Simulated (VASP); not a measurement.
A run of VASP 6.6.1:

The input POSCAR:

```
TiO
1.0
    2.8332460352      0.0000000000      0.0000000000
   -1.4166230176      2.4536630417      0.0000000000
    0.0000000000      0.0000000000      2.8426476667
Ti O
1 1
Direct
    0.6666666667      0.3333333333      0.0000000000
    0.0000000000      0.0000000000      0.5000000000
```

The input INCAR.step1:

```
SYSTEM = TiO
ALGO = Normal
EDIFF = 1E-4
ENCUT = 520
GGA = PE
ISMEAR = 0
LASPH = .TRUE.
LCHARG = .FALSE.
LREAL = .FALSE.
LWAVE = .TRUE.
NBANDS = 16
NELM = 60
PREC = Accurate
SIGMA = 0.1
```

INCAR.step2

```
SYSTEM = TiO
ALGO = Normal
EDIFF = 1E-6
ENCUT = 520
ISIF = 2
ISMEAR = 0
ISTART = 1
LASPH = .TRUE.
LCHARG = .TRUE.
LELF = .TRUE.
LMIXTAU = .TRUE.
LREAL = .FALSE.
LVHAR = .TRUE.
LWAVE = .FALSE.
METAGGA = R2SCAN
NBANDS = 16
NELM = 60
PREC = Accurate
SIGMA = 0.1
```

Contents of KPOINTS:

```
k-points
0
G
  18 18 14
  0 0 0
```

Potentials or basis: VASP PAW PBE potentials, release 64 (Ti_sv, O).

Run with:

```bash
$ cat potpaw_PBE.64/Ti_sv/POTCAR potpaw_PBE.64/O/POTCAR > POTCAR
$ cp INCAR.step1 INCAR
$ mpirun -np 1 vasp_std > vasp.out
$ cp INCAR.step2 INCAR
$ mpirun -np 1 vasp_std > vasp.out
```

Hardware: 1 thread of Intel(R) Xeon(R) Platinum 8488C (Sapphire Rapids) (shared host).

**Question.** How long does it take, and how much memory?

**Answer.** Run time: 3.1 min on 1 thread of Intel(R) Xeon(R) Platinum 8488C (Sapphire Rapids) (shared host), peak memory 0.22 GiB. Counts: k points 296.
